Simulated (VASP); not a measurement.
**HfS2: single point with PBE+D3(BJ)**

The system is HfS2, a slab with vacuum.

```
CELL_PARAMETERS angstrom
3.61844 0.00000 0.00000
-1.80922 3.13366 0.00000
0.00000 0.00000 23.32218
ATOMIC_POSITIONS crystal
Hf 0.00000 0.00000 0.25536
Hf 0.00000 0.00000 0.50624
S 0.33333 0.66667 0.31777
S 0.66667 0.33333 0.19295
S 0.33333 0.66667 0.56865
S 0.66667 0.33333 0.44383
```

This cell differs from its parent crystal: layers slid over each other.

* Program: VASP 6.6.1
* Task: single point
* Functional: PBE
* Dispersion: D3(BJ)
* Potentials or basis: VASP PAW PBE potentials, release 64 (Hf_pv, S)
* Cutoff: 400 eV
* k mesh: 9 × 9 × 1
* Occupations: gaussian, width 0.05 eV
* Spin: no spin polarisation
* Dipole correction: yes
* Further INCAR settings: ALGO = Normal; EDIFF = 1e-06; NBANDS = 31; NELMDL = -8

```json
{"Largest force": "0.082 eV/Å", "Band gap on the k mesh": "1.18 eV (least direct gap 2.04 eV)", "Dispersion energy per atom": "-0.279 eV"}
```

Forces in eV/Å, atoms in the order of the input:
```
Hf   0.000  0.000  0.034
Hf   0.000  0.000 -0.034
S    0.000  0.000 -0.082
S    0.000  0.000  0.076
S    0.000  0.000 -0.076
S    0.000  0.000  0.082
```

Levels at points of the mesh, in eV from the valence-band top:
| k point | band 20 | band 21 | band 22 | band 23 | band 24 | band 25 |
| --- | --- | --- | --- | --- | --- | --- |
| (0.00, 0.00, 0.00) | -0.08 | 0.00 | 0.00 | 2.04 | 2.04 | 2.07 |

It took 92 s on 1 thread of Intel Xeon 8481C, with other jobs on the host, peak memory 0.3 GiB.

Caveat: the cell differs from its parent crystal (layers slid over each other); spin-orbit coupling is left out, which moves the levels of the heavy elements.
